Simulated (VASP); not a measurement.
# P (Fd-3m) in VASP: further runs

P is run at these levels: PBE; tasks: single point, relaxation of cell and atoms.

All numbers are computed with VASP 6.6.1; they aren't measurements. Logs are shortened: lines on timing, memory, paths and dates and some standing lists are left out, and cuts for length are marked.

## 1. The cell of the first run

The structure is cubic, space group Fd-3m (No. 227). Conventional cell: a = 5.561 Å, b = 5.561 Å, c = 5.561 Å, α = 90.00°, β = 90.00°, γ = 90.00°. Within 3.2 Å of P (site symmetry -43m) lie 4 P at 2.41 Å.

This isn't the form of P at room conditions, which is orthorhombic.

## 2. Single point, PBE

The input, INCAR:

```
SYSTEM = P
  ALGO = Normal
  EDIFF = 1E-7
  ENCUT = 520
  GGA = PE
  ISIF = 2
  ISMEAR = 0
  LASPH = .TRUE.
  LCHARG = .FALSE.
  LREAL = .FALSE.
  LWAVE = .FALSE.
  NBANDS = 12
  NELM = 60
  PREC = Accurate
  SIGMA = 0.1
```

The input, KPOINTS:

```
k-points
0
G
  6 6 6
  0 0 0
```

The input, POSCAR:

```
P
1.0
    0.0000000000      2.7803601466      2.7803601466
    2.7803601466      0.0000000000      2.7803601466
    2.7803601466      2.7803601466      0.0000000000
P
2
Direct
    0.5000000000      0.5000000000      0.5000000000
    0.7500000000      0.7500000000      0.7500000000
```

Potentials or basis: VASP PAW PBE potentials, release 64 (P).

On the command line:

```sh
cat potpaw_PBE.64/P/POTCAR > POTCAR
mpirun -np 1 vasp_std > vasp.out
```

OUTCAR:

```text
SYSTEM = P
   EDIFF = 1E-7
   ENCUT = 520
   GGA = PE
   ISIF = 2
   ISMEAR = 0
   LASPH = .TRUE.
   LREAL = .FALSE.
   NELM = 60
   PREC = Accurate

 ion  position               nearest neighbor table
   1  0.500  0.500  0.500-   2 2.41   2 2.41   2 2.41   2 2.41
   2  0.750  0.750  0.750-   1 2.41   1 2.41   1 2.41   1 2.41

  LATTYP: Found a face centered cubic cell.
 ALAT       =     5.5607202932

  Lattice vectors:

 A1 = (   0.0000000000,   2.7803601466,   2.7803601466)
 A2 = (   2.7803601466,   0.0000000000,   2.7803601466)
 A3 = (   2.7803601466,   2.7803601466,   0.0000000000)

Analysis of symmetry for initial positions (statically):
=====================================================================
 Subroutine PRICEL returns:
 Original cell was already a primitive cell.

 Routine SETGRP: Setting up the symmetry group for a
 face centered cubic supercell.

 Subroutine GETGRP returns: Found 48 space group operations
 (whereof 24 operations were pure point group operations)
 out of a pool of 48 trial point group operations.

The static configuration has the point symmetry T_d .
 The point group associated with its full space group is O_h .

Analysis of symmetry for dynamics (positions and initial velocities):
=====================================================================
 Subroutine PRICEL returns:
 Original cell was already a primitive cell.

 Routine SETGRP: Setting up the symmetry group for a
 face centered cubic supercell.

 Subroutine GETGRP returns: Found 48 space group operations
 (whereof 24 operations were pure point group operations)
 out of a pool of 48 trial point group operations.

The dynamic configuration has the point symmetry T_d .
 The point group associated with its full space group is O_h .

 Subroutine INISYM returns: Found 48 space group operations
 (whereof 24 operations are pure point group operations),
 and found     1 'primitive' translations

----------------------------------------------------------------------------------------

                                     Primitive cell

  volume of cell :      42.9866

  direct lattice vectors                    reciprocal lattice vectors
     0.000000000  2.780360147  2.780360147    -0.179832818  0.179832818  0.179832818
     2.780360147  0.000000000  2.780360147     0.179832818 -0.179832818  0.179832818
     2.780360147  2.780360147  0.000000000     0.179832818  0.179832818 -0.179832818

  length of vectors
     3.932023028  3.932023028  3.932023028     0.311479578  0.311479578  0.311479578

  position of ions in fractional coordinates (direct lattice)
     0.500000000  0.500000000  0.500000000
     0.750000000  0.750000000  0.750000000

  ion indices of the primitive-cell ions
   primitive index   ion index
                 1           1
                 2           2

----------------------------------------------------------------------------------------

 KPOINTS: k-points

Automatic generation of k-mesh.
 Grid dimensions read from file:
 generate k-points for:    6    6    6

 Generating k-lattice:

  Cartesian coordinates                     Fractional coordinates (reciprocal lattice)
    -0.029972136  0.029972136  0.029972136     0.166666667  0.000000000  0.000000000
     0.029972136 -0.029972136  0.029972136     0.000000000  0.166666667  0.000000000
     0.029972136  0.029972136 -0.029972136     0.000000000  0.000000000  0.166666667

  Length of vectors
     0.051913263  0.051913263  0.051913263

  Shift w.r.t. Gamma in fractional coordinates (k-lattice)
     0.000000000  0.000000000  0.000000000

 Subroutine IBZKPT returns following result:
 ===========================================

 Found     16 irreducible k-points:

 Following reciprocal coordinates:
            Coordinates               Weight
  0.000000  0.000000  0.000000      1.000000
  0.166667  0.000000  0.000000      8.000000
  0.333333  0.000000  0.000000      8.000000
  0.500000  0.000000  0.000000      4.000000
  0.166667  0.166667  0.000000      6.000000
  0.333333  0.166667  0.000000     24.000000
[... 8 lines left out ...]
 -0.333333  0.333333  0.166667     24.000000
 -0.333333  0.500000  0.166667     12.000000
   k-points           NKPTS =     16   k-points in BZ     NKDIM =     16   number of bands    NBANDS=     12
   number of dos      NEDOS =    301   number of ions     NIONS =      2
   total plane-waves  NPLWV =  27000
   dimension x,y,z NGX =    30 NGY =   30 NGZ =   30
   dimension x,y,z NGXF=    60 NGYF=   60 NGZF=   60
   ions per type =               2
   NGX,Y,Z   is equivalent  to a cutoff of  12.68, 12.68, 12.68 a.u.
   NGXF,Y,Z  is equivalent  to a cutoff of  25.37, 25.37, 25.37 a.u.
 SYSTEM =  P
   PREC   = accura    normal or accurate (medium, high low for compatibility)
   ISTART =      0    job   : 0-new  1-cont  2-samecut
   ICHARG =      2    charge: 1-file 2-atom 10-const
   ISPIN  =      1    spin polarized calculation?
   LNONCOLLINEAR =      F non collinear calculations
   LSORBIT =      F    spin-orbit coupling
   LASPH  =      T    aspherical Exc in radial PAW
   ENCUT  =  520.0 eV  38.22 Ry    6.18 a.u.   7.31  7.31  7.31*2*pi/ulx,y,z
   NELM   =     60;   NELMIN=  2; NELMDL= -5     # of ELM steps
   EDIFF  = 0.1E-06   stopping-criterion for ELM
   LREAL  =      F    real-space projection
   EDIFFG = 0.1E-05   stopping-criterion for IOM
   NSW    =      0    number of steps for IOM
   IBRION =     -1    ionic relax: 0-MD 1-quasi-New 2-CG
   NFREE  =      0    steps in history (QN), initial steepest desc. (CG)
   ISIF   =      2    stress and relaxation
   ISYM   =      2    0-nonsym 1-usesym 2-fastsym
   POTIM  = 0.5000    time-step for ionic-motion
   TEBEG  =    0.0;   TEEND  =   0.0 temperature during run
   PSTRESS=    0.0 pullay stress
   NELECT =      10.0000    total number of electrons
   NUPDOWN=      -1.0000    fix difference up-down
   EMIN   =  10.00;   EMAX   =-10.00  energy-range for DOS
   EFERMI =   0.00;   METHOD = LEGACY
   ISMEAR =     0;   SIGMA  =   0.10  broadening in eV -4-tet -1-fermi 0-gaus
   EFERMI_NEDOS =   21; number of points for ismear=-14 and -15
   IALGO  =     38    algorithm
   IMIX   =      4    mixing-type and parameters
     AMIX     =   0.40;   BMIX     =  1.00
     AMIX_MAG =   1.60;   BMIX_MAG =  1.00
  volume/ion in A,a.u.               =      21.49       145.04
  Fermi-wavevector in a.u.,A,eV,Ry     =   1.006848  1.902666 13.792801  1.013742
  Thomas-Fermi vector in A             =   2.139616
   LORBIT       =      0    0 simple, 1 ext, 2 COOP (PROOUT), +10 PAW based schemes
   GGA     = PE    functional components
   LHFCALC =     F    Hartree Fock is set to
   AEXX    =    0.0000 exact exchange contribution
   IVDW    =     0    specifies the selected vdW correction
   LEPSILON=     F    determine dielectric tensor
   LRPA    =     F    only Hartree local field effects (RPA)
 non-spin polarized calculation
 Gauss-broadening in eV      SIGMA  =   0.10
  energy-cutoff  :      520.00
  volume of cell :       42.99
 maximum number of plane-waves:      1173
 NGX is ok and might be reduce to    30

 number of electron      10.0000001 magnetization

 Free energy of the ion-electron system (eV)
  ---------------------------------------------------
  ext. energy  EPLUGINS =         0.00000000
  ---------------------------------------------------
  free energy    TOTEN  =        -9.54300299 eV

  energy without entropy =       -9.52269995  energy(sigma->0) =       -9.53285147

 E-fermi :   5.7884     XC(G=0):  -9.3191

 val. band max:        5.7677646316   @ k =   0.5000   0.3333   0.1667
 cond. band min:       5.8019900529   @ k =   0.3333   0.1667   0.0000
 fundamental gap:      0.0342254213
 Fermi energy:         5.7883829616

 k-point     1 :       0.0000    0.0000    0.0000
  band No.  band energies     occupation
      1      -9.1437      2.00000
      2       1.7258      2.00000
      3       2.5777      2.00000
      4       2.5777      2.00000
      5       2.5777      2.00000
      6       5.6270      1.97755
      7       5.6270      1.97755
      8       5.6270      1.97755
      9      11.4167      0.00000
     10      12.3615      0.00000
     11      12.3615      0.00000
     12      15.6193      0.00000

 k-point     2 :       0.1667    0.0000    0.0000
  band No.  band energies     occupation
      1      -8.8443      2.00000
      2      -0.5410      2.00000
      3       2.2384      2.00000
      4       2.2384      2.00000
      5       3.5447      2.00000
      6       6.1481      0.00000
      7       6.1481      0.00000
      8       6.6388      0.00000
      9      11.8431      0.00000
     10      11.8431      0.00000
     11      12.4333      0.00000
     12      15.0131      0.00000

 k-point     3 :       0.3333    0.0000    0.0000
  band No.  band energies     occupation
      1      -8.0360      2.00000
      2      -2.9676      2.00000
      3       1.7628      2.00000
      4       1.7628      2.00000
      5       3.2716      2.00000
      6       6.7599      0.00000
      7       6.7599      0.00000
      8       9.2434      0.00000
      9      12.3082      0.00000
     10      12.3082      0.00000
     11      12.8162      0.00000
     12      15.8497      0.00000
[... 166 lines left out ...]
 k-point    15 :      -0.3333    0.3333    0.1667
  band No.  band energies     occupation
      1      -6.5648      2.00000
      2      -4.7726      2.00000
      3      -0.4056      2.00000
      4       0.5657      2.00000
      5       5.7609      1.30198
      6       6.9192      0.00000
      7       8.7749      0.00000
      8       8.7989      0.00000
      9      10.9133      0.00000
     10      13.6424      0.00000
     11      14.6945      0.00000
     12      16.9009      0.00000

 k-point    16 :      -0.3333    0.5000    0.1667
  band No.  band energies     occupation
      1      -5.6856      2.00000
      2      -5.6856      2.00000
      3      -0.0696      2.00000
      4      -0.0696      2.00000
      5       5.9300      0.04526
      6       5.9300      0.04526
      7       9.1959      0.00000
      8       9.1959      0.00000
      9      12.8407      0.00000
     10      12.8407      0.00000
     11      15.7162      0.00000
     12      15.7162      0.00000

------------------------ aborting loop because EDIFF is reached ----------------------------------------

  FORCE on cell =-STRESS in cart. coord.  units (eV):
  Direction    XX          YY          ZZ          XY          YZ          ZX
  --------------------------------------------------------------------------------------
  -------------------------------------------------------------------------------------
  Total       -0.0245019     -0.0245019     -0.0245019     -0.0000000      0.0000000      0.0000000
  in kB       -0.9132252     -0.9132252     -0.9132252     -0.0000000      0.0000000      0.0000000
  external PRESSURE =      -0.9132252 kB  Pullay stress =       0.0000000 kB

 VOLUME and BASIS-vectors are now :
 -----------------------------------------------------------------------------
  energy-cutoff  :      520.00
  volume of cell :       42.99
      direct lattice vectors                 reciprocal lattice vectors
     0.000000000  2.780360147  2.780360147    -0.179832818  0.179832818  0.179832818
     2.780360147  0.000000000  2.780360147     0.179832818 -0.179832818  0.179832818
     2.780360147  2.780360147  0.000000000     0.179832818  0.179832818 -0.179832818

 POSITION                                       TOTAL-FORCE (eV/Angst)
 -----------------------------------------------------------------------------------
      2.78036      2.78036      2.78036         0.000000      0.000000     -0.000000
      4.17054      4.17054      4.17054        -0.000000     -0.000000      0.000000
 -----------------------------------------------------------------------------------
    total drift:                                0.000000     -0.000000     -0.000000

  FREE ENERGIE OF THE ION-ELECTRON SYSTEM (eV)
  ---------------------------------------------------
  free  energy   TOTEN  =        -9.5430029899 eV

  energy  without entropy=       -9.5226999504  energy(sigma->0) =       -9.53285147
```

Run time: 4.4 s. Hardware: 1 thread of Intel Xeon 6975P-C (Granite Rapids), shared host; peak memory 0.15 GiB.

Results:

```
Free energy            : -9.5430 eV
Pressure               : -0.1 GPa
Band gap on the k mesh : zero (bands 5 and 6 overlap by 1.48 eV)
```

Levels at points of the mesh, in eV from the Fermi level:
| k point | band 1 | band 2 | band 3 | band 4 | band 5 | band 6 | band 7 | band 8 | band 9 | band 10 |
| --- | --- | --- | --- | --- | --- | --- | --- | --- | --- | --- |
| (0.00, 0.00, 0.00) | -14.93 | -4.06 | -3.21 | -3.21 | -3.21 | -0.16 | -0.16 | -0.16 | 5.63 | 6.57 |
| (0.50, 0.00, 0.00) | -13.16 | -9.99 | -4.21 | -4.21 | -2.71 | 1.08 | 1.08 | 5.19 | 7.77 | 7.97 |
| (0.50, 0.50, 0.00) | -11.51 | -11.51 | -5.43 | -5.43 | -1.34 | -1.34 | 5.20 | 5.20 | 7.97 | 7.97 |

(Part 1 of 2 ends here.)

The gap in the log of VASP goes by the Fermi energy; the results here count the filled bands.